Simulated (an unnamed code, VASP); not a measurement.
WS2: VASP beside the unnamed code

```
W S
1.0
     3.18031    0.00000    0.00000
    -1.59016    2.75423    0.00000
     0.00000    0.00000   30.83257
W S
1 2
Direct
  0.33333 0.66667 0.29190
  0.66667 0.33333 0.34248
  0.66667 0.33333 0.24132
```

Alike in both runs: task single point; functional PBE; k mesh 12 × 12 × 1; occupations fermi-dirac, width 0.02 eV; no spin polarisation.

```csv
,VASP,unnamed code
version,VASP 6.6.1,unnamed code
potentials or method,"VASP PAW PBE potentials, release 64 (W_sv, S)","plane waves, PAW"
plane-wave cutoff (eV),400,420
valence electrons in the cell,26,26
```

VASP gave:

| Quantity | Value |
| --- | --- |
| gap on the k mesh at the Fermi level (eV) | 1.81 |
| rms of the force components (eV/Å) | 0.134 |

Problem. Which values does the unnamed code return?

Solution. gap on the k mesh at the Fermi level (eV): 1.81; rms of the force components (eV/Å): 0.132.

Atom by atom the forces differ by 0.002 eV/Å (rms over components). With one functional, cell and mesh, what is left measures potentials, basis and numerics.

Spin-orbit coupling is off throughout.

Time and hardware:

- unnamed code: 8.2 s of wall time on 4 threads of an Arm Neoverse N1, started by `dft run input.yaml --threads 4 --pin off --max-ram 7372MiB --backend cpu --events-out ev --progress --plain --runs-dir out`.

Each run was timed once on a host shared with other jobs, which can slow it. A time includes anything else that the run computed. The unnamed code was a development build.
